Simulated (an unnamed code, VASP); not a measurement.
# TiBe2H6: VASP beside the unnamed code

```xyz
9
Lattice="0.0000 3.7798 3.7798 3.7798 0.0000 3.7798 3.7798 3.7798 0.0000" Properties=species:S:1:pos:R:3 pbc="T T T"
Ti    0.0000    0.0000    0.0000
Be    5.6697    5.6697    5.6697
Be    1.8899    1.8899    1.8899
H     0.0000    1.8899    1.8899
H     3.7798    1.8899    1.8899
H     1.8899    0.0000    1.8899
H     1.8899    3.7798    1.8899
H     1.8899    1.8899    0.0000
H     1.8899    1.8899    3.7798
```

Change from the starting cell: ordered vacancies on the A sites of perovskite (Fm-3m, No. 225).

Alike in both runs: task relaxation of cell and atoms; functional PBE; k mesh 4 × 4 × 4; occupations gaussian, width 0.1 eV; no spin polarisation.

|  | VASP | unnamed code |
| --- | --- | --- |
| version | VASP 6.6.1 | unnamed code |
| potentials or method | VASP PAW PBE potentials, release 64 (Ti_sv, Be, H), cutoff 600 eV | scalar-relativistic, plane waves, PAW |
| valence electrons in the cell | 22 | 22 |

|  | VASP | unnamed code | unnamed code less VASP |
| --- | --- | --- | --- |
| gap on the k mesh at the Fermi level, each at its own relaxed structure (eV) | none | none | - |
| relaxed volume (Å³/atom) | 6.56 | 6.55 | -0.003 |
| relaxed length of the cell vector where the two differ most in proportion (Å) | 4.370 | 4.369 | -0.0006 |

A gap of «none» marks a metal or a gap that the smearing closes.

Noted on VASP's run: the volume moved by over 15 %.

How long it took:

- unnamed code: 12 s of wall time on 1 thread of an Arm Neoverse V1, started by `dft run input.yaml --threads 1 --pin off --max-ram 2048MiB --backend cpu --events-out ev --progress --plain --runs-dir out`.

Each run was timed once on a host shared with other jobs, which can slow it. The unnamed code's time covers its whole relaxation, of 7 steps. The unnamed code was a development build.
